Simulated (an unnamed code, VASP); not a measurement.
One calculation of KH2, two programs

```
K H
1.0
     1.92894    1.11368    4.20606
    -1.92894    1.11368    4.20606
     0.00000   -2.22735    4.20606
K H
1 2
Cartesian
  0.0000 0.0000 0.0000
  0.0000 0.0000 10.1647
  0.0000 0.0000 2.4534
```

Alike in both runs: task relaxation of cell and atoms; functional PBE; k mesh 12 × 12 × 12; occupations gaussian, width 0.1 eV; no spin polarisation.

|  | VASP | unnamed code |
| --- | --- | --- |
| version | VASP 6.6.1 | unnamed code |
| potentials or method | VASP PAW PBE potentials, release 64 (K_sv, H) | scalar-relativistic, plane waves, PAW |
| plane-wave cutoff (eV) | 600 | 420 |
| valence electrons in the cell | 11 | 11 |

```tsv
	VASP	unnamed code	unnamed code less VASP
gap on the k mesh at the Fermi level, each at its own relaxed structure (eV)	none	none	-
relaxed volume (Å³/atom)	18.06	18.00	-0.059
relaxed length of the cell vector where the two differ most in proportion (Å)	4.757	4.748	-0.0094
```

A gap of «none» marks a metal or a gap that the smearing closes.

Cost of the runs:

- unnamed code: 21 s of wall time on 1 thread of an Arm Neoverse V1, started by `dft run input.yaml --threads 1 --pin off --max-ram 2560MiB --backend cpu --events-out ev --progress --plain --runs-dir out`.

Each run was timed once on a shared host, so it is rough. The unnamed code's time covers its whole relaxation, of 3 steps. The unnamed code was a development build.
